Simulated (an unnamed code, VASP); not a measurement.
**One calculation of MoSe2, two programs**

```
Se Mo
1.0
     3.32600    0.00000    0.00000
    -1.66300    2.88040    0.00000
     0.00000    0.00000   32.68329
Se Mo
2 1
Direct
  0.33333 0.66667 0.44963
  0.33333 0.66667 0.55035
  0.00000 0.00000 0.49999
```

Alike in both runs: task single point; functional PBE; dispersion D3(BJ); k mesh 9 × 9 × 1; occupations gaussian, width 0.02 eV; no spin polarisation.

```csv
,VASP,unnamed code
version,VASP 6.6.1,unnamed code
potentials or method,"VASP PAW PBE potentials, release 64 (Se, Mo_sv), cutoff 400 eV","scalar-relativistic, plane waves, PAW"
valence electrons in the cell,26,46
```

VASP gave:

| Item | Value |
| --- | --- |
| gap on the k mesh at the Fermi level (eV) | 1.40 |
| least direct gap on the mesh (eV) | 1.40 |
| rms of the force components (eV/Å) | 0.126 |

Q: Which values does the unnamed code return?

A: gap on the k mesh at the Fermi level (eV): 1.40; least direct gap on the mesh (eV): 1.40; rms of the force components (eV/Å): 0.107.

VASP's potentials hold 26 valence electrons a cell and the unnamed code's 46, so a difference there can come from the potentials and not from the codes. The unnamed code's warnings: structure snapped to symmetry.

Run times:

- unnamed code: 11 s of wall time on 2 threads of an Arm Neoverse N1, started by `dft run input.yaml --threads 2 --pin off --max-ram 6144MiB --backend cpu --events-out ev --progress --plain --runs-dir out`.

Each time is that of a single run on a host shared with other jobs, which can slow it. A time includes anything else that the run computed. The unnamed code was a development build. These times show the scale of the cost.
